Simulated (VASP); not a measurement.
Here is a VASP 6.6.1 calculation.

File INCAR:

```
PREC = Accurate
ENCUT = 600
EDIFF = 1E-8
ISMEAR = -1
SIGMA = 0.1
LREAL = False
LASPH = True
NELM = 200
ALGO = Normal
ISIF = 2
LWAVE = False
LCHARG = False
ISPIN = 2
MAGMOM = 2
LORBIT = 11
LMAXMIX = 4
LDAU = True
LDAUTYPE = 2
LDAUL = 2
LDAUU = 2
LDAUJ = 0
LDAUPRINT = 1
GGA = PE
IBRION = 6
NFREE = 2
POTIM = 0.015
NSW = 1
GGA_COMPAT = False
```

File KPOINTS:

```
Automatic mesh
0
Gamma
  8 8 8
```

POSCAR

```
Fe
1.0
   -1.4150000000      1.4150000000      1.4150000000
    1.4150000000     -1.4150000000      1.4150000000
    1.4150000000      1.4150000000     -1.4150000000
Fe
1
Direct
    0.0000000000      0.0000000000      0.0000000000
```

Potentials or basis: VASP PAW PBE potentials, release 64 (Fe).

Run with:

```console
$ cat potpaw_PBE.64/Fe/POTCAR > POTCAR
$ mpirun -np 1 vasp_std > vasp.out
```

Question: Estimate the net moment.

Answer: 2.64 μB per cell.

Question: Estimate the site moments.

Answer: Fe +2.69 μB.

Eigenvalues of the final occupation matrices:
```
    site  spin  trace               eigenvalues
site 1 d     1   4.55  0.91 0.91 0.91 0.92 0.92
site 1 d     2   1.74  0.25 0.25 0.42 0.42 0.42
```

Caveat: the k points lie up to 0.39 Å⁻¹ apart; the U is typed as a test and isn't derived for this compound. The state reached can hang on the start; a lower one may exist.

Cost: the PBE+U phonon run behind this took 44 s on one MPI rank of Intel Xeon 8481C. The host was shared with other jobs, which can slow a run.
